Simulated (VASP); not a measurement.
# LiFeN (P-6m2) in VASP: a series of runs

LiFeN is run at these levels: PBE; tasks: single point.

All numbers are computed with VASP 6.6.1; they aren't measurements. Logs are shortened: lines on timing, memory, paths and dates and some standing lists are left out, and cuts for length are marked.

### 1 The cell of the first run

The structure is hexagonal, space group P-6m2 (No. 187). The conventional cell has a = 3.101 Å, b = 3.101 Å, c = 4.145 Å, α = 90.00°, β = 90.00°, γ = 120.00°. Within 2.4 Å of Fe (site symmetry -6m2) lie 3 N at 1.79 Å. N (site symmetry -6m2) has 3 Fe at 1.79 Å and 2 Li at 2.07 Å within 2.4 Å. Within 2.8 Å of Li (site symmetry -6m2) lie 2 N at 2.07 Å and 6 Fe at 2.74 Å.

### 2 Single point, PBE, collinear spin, ferromagnetic start

INCAR reads:

```
SYSTEM = LiFeN
ALGO = Normal
EDIFF = 1E-7
ENCUT = 520
GGA = PE
ISIF = 2
ISMEAR = -1
ISPIN = 2
LASPH = .True.
LCHARG = .True.
LELF = .True.
LMAXMIX = 4
LORBIT = 11
LREAL = .False.
LVHAR = .True.
LWAVE = .False.
MAGMOM = 0.8 0 0
NBANDS = 19
NELM = 150
NUPDOWN = 0.8
PREC = Accurate
SIGMA = 0.05
```

KPOINTS reads:

```
k-points
0
Gamma
  8 8 6
  0 0 0
```

POSCAR reads:

```
LiFeN
1.0
    3.1006003459      0.0000000000      0.0000000000
   -1.5503001729      2.6851986665      0.0000000000
    0.0000000000      0.0000000000      4.1453390000
Fe N Li
1 1 1
Direct
    0.3333333333      0.6666666667      0.5000000000
    0.0000000000      0.0000000000      0.5000000000
    0.0000000000      0.0000000000      0.0000000000
```

Potentials or basis: VASP PAW PBE potentials, release 64 (Fe, N, Li_sv).

Run with:

```bash
$ cat potpaw_PBE.64/Fe/POTCAR potpaw_PBE.64/N/POTCAR potpaw_PBE.64/Li_sv/POTCAR > POTCAR
$ mpirun -np 1 vasp_std > vasp.out
```

OUTCAR:

```text
SYSTEM = LiFeN
   EDIFF = 1E-7
   ENCUT = 520
   GGA = PE
   ISIF = 2
   ISMEAR = -1
   ISPIN = 2
   LASPH = .True.
   LORBIT = 11
   LREAL = .False.
   NELM = 150
   NUPDOWN = 0.8
   PREC = Accurate

 ion  position               nearest neighbor table
   1  0.333  0.667  0.500-   2 1.79   2 1.79   2 1.79   3 2.74   3 2.74   3 2.74   3 2.74   3 2.74
                             3 2.74
   2  0.000  0.000  0.500-   1 1.79   1 1.79   1 1.79   3 2.07   3 2.07
   3  0.000  0.000  0.000-   2 2.07   2 2.07   1 2.74   1 2.74   1 2.74   1 2.74   1 2.74   1 2.74

  LATTYP: Found a hexagonal cell.
 ALAT       =     3.1006003459
 C/A-ratio  =     1.3369472159

  Lattice vectors:

 A1 = (   3.1006003459,   0.0000000000,   0.0000000000)
 A2 = (  -1.5503001729,   2.6851986665,   0.0000000000)
 A3 = (   0.0000000000,   0.0000000000,   4.1453390000)

Analysis of symmetry for initial positions (statically):
=====================================================================
 Subroutine PRICEL returns:
 Original cell was already a primitive cell.

 Routine SETGRP: Setting up the symmetry group for a
 hexagonal supercell.

 Subroutine GETGRP returns: Found 12 space group operations
 (whereof 12 operations were pure point group operations)
 out of a pool of 24 trial point group operations.

The static configuration has the point symmetry D_3h.

Analysis of symmetry for dynamics (positions and initial velocities):
=====================================================================
 Subroutine PRICEL returns:
 Original cell was already a primitive cell.

 Routine SETGRP: Setting up the symmetry group for a
 hexagonal supercell.

 Subroutine GETGRP returns: Found 12 space group operations
 (whereof 12 operations were pure point group operations)
 out of a pool of 24 trial point group operations.

The dynamic configuration has the point symmetry D_3h.

Analysis of structural, dynamic, and magnetic symmetry:
=====================================================================
 Subroutine PRICEL returns:
 Original cell was already a primitive cell.

 Routine SETGRP: Setting up the symmetry group for a
 hexagonal supercell.

 Subroutine GETGRP returns: Found 12 space group operations
 (whereof 12 operations were pure point group operations)
 out of a pool of 24 trial point group operations.

The overall configuration has the point symmetry D_3h.

 Subroutine INISYM returns: Found 12 space group operations
 (whereof 12 operations are pure point group operations),
 and found     1 'primitive' translations

----------------------------------------------------------------------------------------

                                     Primitive cell

  volume of cell :      34.5130

  direct lattice vectors                    reciprocal lattice vectors
     3.100600346  0.000000000  0.000000000     0.322518186  0.186205962  0.000000000
    -1.550300173  2.685198666  0.000000000     0.000000000  0.372411923  0.000000000
     0.000000000  0.000000000  4.145339000     0.000000000  0.000000000  0.241234794

  length of vectors
     3.100600346  3.100600346  4.145339000     0.372411923  0.372411923  0.241234794

  position of ions in fractional coordinates (direct lattice)
     0.333333333  0.666666667  0.500000000
     0.000000000  0.000000000  0.500000000
     0.000000000  0.000000000  0.000000000

  ion indices of the primitive-cell ions
   primitive index   ion index
                 1           1
                 2           2
                 3           3

----------------------------------------------------------------------------------------

 KPOINTS: k-points

Automatic generation of k-mesh.
 Grid dimensions read from file:
 generate k-points for:    8    8    6

 Generating k-lattice:

  Cartesian coordinates                     Fractional coordinates (reciprocal lattice)
     0.040314773  0.023275745  0.000000000     0.125000000 -0.000000000  0.000000000
     0.000000000  0.046551490  0.000000000     0.000000000  0.125000000  0.000000000
     0.000000000  0.000000000  0.040205799     0.000000000  0.000000000  0.166666667

  Length of vectors
     0.046551490  0.046551490  0.040205799

  Shift w.r.t. Gamma in fractional coordinates (k-lattice)
     0.000000000  0.000000000  0.000000000

 Subroutine IBZKPT returns following result:
 ===========================================

 Found     40 irreducible k-points:

 Following reciprocal coordinates:
            Coordinates               Weight
  0.000000  0.000000  0.000000      1.000000
  0.125000  0.000000  0.000000      6.000000
  0.250000  0.000000  0.000000      6.000000
  0.375000 -0.000000  0.000000      6.000000
  0.500000  0.000000  0.000000      3.000000
  0.125000  0.125000  0.000000      6.000000
[... 16 lines left out ...]
  0.250000  0.000000  0.333333     12.000000
  0.375000 -0.000000  0.333333     12.000000
 [... further k-points ...]
   k-points           NKPTS =     40   k-points in BZ     NKDIM =     40   number of bands    NBANDS=     19
   number of dos      NEDOS =    301   number of ions     NIONS =      3
   total plane-waves  NPLWV =  18432
   dimension x,y,z NGX =    24 NGY =   24 NGZ =   32
   dimension x,y,z NGXF=    48 NGYF=   48 NGZF=   64
   ions per type =               1   1   1
   NGX,Y,Z   is equivalent  to a cutoff of  12.87, 12.87, 12.83 a.u.
   NGXF,Y,Z  is equivalent  to a cutoff of  25.74, 25.74, 25.67 a.u.
 SYSTEM =  LiFeN
   PREC   = accura    normal or accurate (medium, high low for compatibility)
   ISTART =      0    job   : 0-new  1-cont  2-samecut
   ICHARG =      2    charge: 1-file 2-atom 10-const
   ISPIN  =      2    spin polarized calculation?
   LNONCOLLINEAR =      F non collinear calculations
   LSORBIT =      F    spin-orbit coupling
   LASPH  =      T    aspherical Exc in radial PAW
   ENCUT  =  520.0 eV  38.22 Ry    6.18 a.u.   5.77  5.77  7.71*2*pi/ulx,y,z
   NELM   =    150;   NELMIN=  2; NELMDL= -5     # of ELM steps
   EDIFF  = 0.1E-06   stopping-criterion for ELM
   LREAL  =      F    real-space projection
   EDIFFG = 0.1E-05   stopping-criterion for IOM
   NSW    =      0    number of steps for IOM
   IBRION =     -1    ionic relax: 0-MD 1-quasi-New 2-CG
   NFREE  =      0    steps in history (QN), initial steepest desc. (CG)
   ISIF   =      2    stress and relaxation
   ISYM   =      2    0-nonsym 1-usesym 2-fastsym
   POTIM  = 0.5000    time-step for ionic-motion
   TEBEG  =    0.0;   TEEND  =   0.0 temperature during run
   PSTRESS=    0.0 pullay stress
   NELECT =      16.0000    total number of electrons
   NUPDOWN=       0.8000    fix difference up-down
   EMIN   =  10.00;   EMAX   =-10.00  energy-range for DOS
   EFERMI =   0.00;   METHOD = LEGACY
   ISMEAR =    -1;   SIGMA  =   0.05  broadening in eV -4-tet -1-fermi 0-gaus
   EFERMI_NEDOS =   21; number of points for ismear=-14 and -15
   IALGO  =     38    algorithm
   IMIX   =      4    mixing-type and parameters
     AMIX     =   0.40;   BMIX     =  1.00
     AMIX_MAG =   1.60;   BMIX_MAG =  1.00
  volume/ion in A,a.u.               =      11.50        77.63
  Fermi-wavevector in a.u.,A,eV,Ry     =   1.267031  2.394342 21.842368  1.605369
  Thomas-Fermi vector in A             =   2.400201
   LORBIT       =     11    0 simple, 1 ext, 2 COOP (PROOUT), +10 PAW based schemes
   GGA     = PE    functional components
   LHFCALC =     F    Hartree Fock is set to
   AEXX    =    0.0000 exact exchange contribution
   IVDW    =     0    specifies the selected vdW correction
   LEPSILON=     F    determine dielectric tensor
   LRPA    =     F    only Hartree local field effects (RPA)
 spin polarized calculation
  energy-cutoff  :      520.00
  volume of cell :       34.51
 maximum number of plane-waves:       942
 NGX is ok and might be reduce to    24

 number of electron      15.9999985 magnetization       0.8000000

 Free energy of the ion-electron system (eV)
  ---------------------------------------------------
  ext. energy  EPLUGINS =         0.00000000
  ---------------------------------------------------
  free energy    TOTEN  =       -18.92139347 eV

  energy without entropy =      -18.90052322  energy(sigma->0) =      -18.91095835

 E-fermi :   3.7979     XC(G=0): -10.2431

 val. band max:        3.8507607720   @ k =   0.5000   0.0000   0.1667
 cond. band min:       3.8085216754   @ k =   0.3750  -0.0000   0.3333
 fundamental gap:     -0.0422390965
 Fermi energy:         3.8570741367

 spin component 1

 k-point     1 :       0.0000    0.0000    0.0000
  band No.  band energies     occupation
      1     -41.9916      1.00000
      2     -12.4346      1.00000
      3      -2.5642      1.00000
      4      -2.5642      1.00000
      5      -1.0619      1.00000
      6       0.9692      1.00000
[... 11 lines left out ...]
     18      21.5712      0.00000
     19      23.4825      0.00000

 k-point     2 :       0.1250    0.0000    0.0000
  band No.  band energies     occupation
      1     -41.9899      1.00000
      2     -12.2875      1.00000
      3      -2.6808      1.00000
      4      -2.3694      1.00000
      5      -1.1329      1.00000
      6       1.0907      1.00000
[... 11 lines left out ...]
     18      21.5081      0.00000
     19      23.0047      0.00000

 k-point     3 :       0.2500    0.0000    0.0000
  band No.  band energies     occupation
      1     -41.9860      1.00000
      2     -11.9198      1.00000
      3      -2.8609      1.00000
      4      -1.8319      1.00000
      5      -1.2718      1.00000
      6       1.3878      1.00000
[... 434 lines left out ...]
      1     -41.9857      1.00000
      2     -11.9499      1.00000
      3      -2.7817      1.00000
      4      -1.8142      1.00000
      5      -1.4234      1.00000
      6       2.1669      1.00000
[... 11 lines left out ...]
     18      20.3479      0.00000
     19      20.7625      0.00000

 k-point    24 :       0.3750   -0.0000    0.3333
  band No.  band energies     occupation
      1     -41.9819      1.00000
      2     -11.5731      1.00000
      3      -2.7357      1.00000
      4      -1.3695      1.00000
      5      -1.1170      1.00000
      6       2.2398      1.00000
[... 11 lines left out ...]
     18      20.5921      0.00000
     19      21.6199      0.00000

 [... further k-points ...]

 spin component 2

 k-point     1 :       0.0000    0.0000    0.0000
  band No.  band energies     occupation
      1     -41.9967      1.00000
      2     -12.3856      1.00000
      3      -2.1946      1.00000
      4      -2.1946      1.00000
      5      -1.0281      1.00000
      6       1.2309      1.00000
[... 11 lines left out ...]
     18      21.5287      0.00000
     19      23.5235      0.00000

 k-point     2 :       0.1250    0.0000    0.0000
  band No.  band energies     occupation
      1     -41.9951      1.00000
      2     -12.2391      1.00000
      3      -2.3392      1.00000
      4      -2.0049      1.00000
      5      -1.0715      1.00000
      6       1.3754      1.00000
[... 11 lines left out ...]
     18      21.5630      0.00000
     19      23.0743      0.00000

 k-point     3 :       0.2500    0.0000    0.0000
  band No.  band energies     occupation
      1     -41.9911      1.00000
      2     -11.8721      1.00000
      3      -2.5869      1.00000
      4      -1.4856      1.00000
      5      -1.1568      1.00000
      6       1.7279      1.00000
[... 434 lines left out ...]
      1     -41.9908      1.00000
      2     -11.9021      1.00000
      3      -2.4978      1.00000
      4      -1.4654      1.00000
      5      -1.3248      1.00000
      6       2.6219      1.00000
[... 11 lines left out ...]
     18      20.4258      0.00000
     19      20.9809      0.00000

 k-point    24 :       0.3750   -0.0000    0.3333
  band No.  band energies     occupation
      1     -41.9870      1.00000
      2     -11.5248      1.00000
      3      -2.5366      1.00000
      4      -1.2148      1.00000
      5      -0.8036      1.00000
      6       2.7330      1.00000
[... 11 lines left out ...]
     18      20.5652      0.00000
     19      21.7812      0.00000

 [... further k-points ...]
[... 5 lines left out ...]
  --------------------------------------------------------------------------------------
  -------------------------------------------------------------------------------------
  Total        0.6118410      0.6118410     -0.2144953      0.0000000      0.0000000      0.0000000
  in kB       28.4031771     28.4031771     -9.9574054      0.0000000      0.0000000      0.0000000
  external PRESSURE =      15.6163163 kB  Pullay stress =       0.0000000 kB

 VOLUME and BASIS-vectors are now :
 -----------------------------------------------------------------------------
  energy-cutoff  :      520.00
  volume of cell :       34.51
      direct lattice vectors                 reciprocal lattice vectors
     3.100600346  0.000000000  0.000000000     0.322518186  0.186205962  0.000000000
    -1.550300173  2.685198666  0.000000000     0.000000000  0.372411923  0.000000000
     0.000000000  0.000000000  4.145339000     0.000000000  0.000000000  0.241234794

 POSITION                                       TOTAL-FORCE (eV/Angst)
 -----------------------------------------------------------------------------------
     -0.00000      1.79013      2.07267        -0.000000      0.000000      0.000000
      0.00000      0.00000      2.07267         0.000000      0.000000      0.000000
      0.00000      0.00000      0.00000         0.000000      0.000000      0.000000
 -----------------------------------------------------------------------------------
    total drift:                               -0.000001      0.000001     -0.000000

  FREE ENERGIE OF THE ION-ELECTRON SYSTEM (eV)
  ---------------------------------------------------
  free  energy   TOTEN  =       -18.9213934747 eV

  energy  without entropy=      -18.9005232248  energy(sigma->0) =      -18.91095835

 total charge

# of ion       s       p       d       tot
------------------------------------------
    1        0.530   0.637   6.504   7.671
    2        1.272   2.451   0.000   3.723
    3        2.027   0.066   0.000   2.093
--------------------------------------------------
tot          3.829   3.154   6.504  13.487

 magnetization (x)

# of ion       s       p       d       tot
------------------------------------------
    1        0.019   0.030   0.736   0.785
    2        0.004  -0.006   0.000  -0.002
    3       -0.001  -0.001   0.000  -0.002
--------------------------------------------------
tot          0.022   0.023   0.736   0.781
```

Run time: 40 s. Hardware: 1 thread of Intel Xeon 8481C, shared host; peak memory 0.19 GiB.

Results:

```yaml
Free_energy: -18.9214 eV
Net_moment: 0.80 μB per cell
Site_moments: Fe +0.79; N -0.00; Li -0.00 μB
Valence_electrons_inside_the_program's_atomic_spheres: Fe 7.67; N 3.72; Li 2.09
```

Caveat: the cutoff is under 1.25 times the usual one of these potentials, so pressure, stress and relaxed cells hold a basis-set (Pulay) error; the total moment is fixed, so each spin has its own Fermi level and the state may be an excited one; a cell with one magnetic atom can't hold antiferromagnetic order, which such compounds often take.

### 3 Single point, PBE, collinear spin, ferromagnetic start

INCAR reads:

```
PREC = Accurate ; ENCUT = 520
EDIFF = 1E-6 ; ISMEAR = -1
SIGMA = 0.05 ; LREAL = False
LASPH = True ; NELM = 150
ALGO = Normal ; ISIF = 2
LWAVE = False ; LCHARG = True
ISPIN = 2 ; MAGMOM = 3.8 0 0
LORBIT = 11 ; NUPDOWN = 3.8
LMAXMIX = 4 ; GGA = PE
LELF = True ; LVHAR = True
NBANDS = 19
```

KPOINTS reads:

```
Automatic mesh
0
Gamma
  8 8 6
```

POSCAR is that of step 2.

Potentials or basis: VASP PAW PBE potentials, release 64 (Fe, N, Li_sv).

Run with:

```bash
$ cat potpaw_PBE.64/Fe/POTCAR potpaw_PBE.64/N/POTCAR potpaw_PBE.64/Li_sv/POTCAR > POTCAR
$ mpirun -np 1 vasp_std > vasp.out
```

Wall time 28 s (1 thread of Intel Xeon 8481C, shared host); peak memory 0.19 GiB.

The run converged. Its results:

| Quantity | Value |
| --- | --- |
| Free energy | -17.8670 eV |
| Net moment | 3.80 μB per cell |
| Site moments | Fe +3.21; N +0.24; Li +0.01 μB |
| Valence electrons inside the program's atomic spheres | Fe 7.54; N 3.80; Li 2.10 |

Caveat: the cutoff is under 1.25 times the usual one of these potentials, so pressure, stress and relaxed cells hold a basis-set (Pulay) error; the total moment is fixed, so each spin has its own Fermi level and the state may be an excited one; a cell with one magnetic atom can't hold antiferromagnetic order, which such compounds often take.

### 4 Single point, PBE, collinear spin, ferromagnetic start

INCAR reads:

```
SYSTEM = LiFeN
PREC     = Accurate       ! precision mode
ENCUT    = 520            ! plane-wave cutoff, eV
EDIFF    = 1E-7           ! SCF threshold, eV
ISMEAR   = -1             ! smearing method
SIGMA    = 0.05           ! smearing width, eV
LREAL    = .False.        ! projectors in reciprocal space
LASPH    = .True.         ! aspherical terms in the spheres
NELM     = 150            ! most SCF steps
ALGO     = Normal         ! electronic algorithm
ISIF     = 2              ! what is computed and relaxed
LWAVE    = .False.        ! write WAVECAR
LCHARG   = .True.         ! write CHGCAR
ISPIN    = 2              ! spin polarisation
MAGMOM   = 1.5 0 0        ! initial moments
LORBIT   = 11             ! projections on sites
NUPDOWN  = 1.5            ! fixed moment
LMAXMIX  = 4              ! l up to which the mixer works
GGA      = PE             ! functional
LELF     = .True.         ! ELF
LVHAR    = .True.       
NBANDS   = 19             ! bands
```

KPOINTS reads:

```
regular mesh
0
Gamma
  8 8 6
  0 0 0
```

POSCAR is that of step 3.

Run with:

```bash
$ cat potpaw_PBE.64/Fe/POTCAR potpaw_PBE.64/N/POTCAR potpaw_PBE.64/Li_sv/POTCAR > POTCAR
$ mpirun -np 1 vasp_std > vasp.out
```

Run time: 44 s. Hardware: 1 thread of Intel Xeon 8481C, shared host; peak memory 0.19 GiB.

The run converged. Its results:

```yaml
Free_energy: -18.8507 eV
Net_moment: 1.50 μB per cell
Site_moments: Fe +1.42; N +0.02; Li -0.00 μB
Valence_electrons_inside_the_program's_atomic_spheres: Fe 7.65; N 3.73; Li 2.09
```

Caveat: the cutoff is under 1.25 times the usual one of these potentials, so pressure, stress and relaxed cells hold a basis-set (Pulay) error; the total moment is fixed, so each spin has its own Fermi level and the state may be an excited one; a cell with one magnetic atom can't hold antiferromagnetic order, which such compounds often take.

### 5 The runs side by side

| fixed moment (μB) | moment (μB) |
| --- | --- |
| 0.8 | 0.80 |
| 3.8 | 3.80 |
| 1.5 | 1.50 |

Alike in all rows: task single point; level PBE; potentials or basis VASP PAW PBE potentials, release 64 (Fe, N, Li_sv); spin collinear, ferromagnetic start; cell as given; k mesh 8 × 8 × 6; cutoff (eV) 520; smearing fermi-dirac 0.05 eV.

Caveats: the cutoff is under 1.25 times the usual one of these potentials, so pressure, stress and relaxed cells hold a basis-set (Pulay) error; the total moment is fixed, so each spin has its own Fermi level and the state may be an excited one; a cell with one magnetic atom can't hold antiferromagnetic order, which such compounds often take.

Total energies depend on the potentials used, so only differences within one code and one set of settings carry meaning.
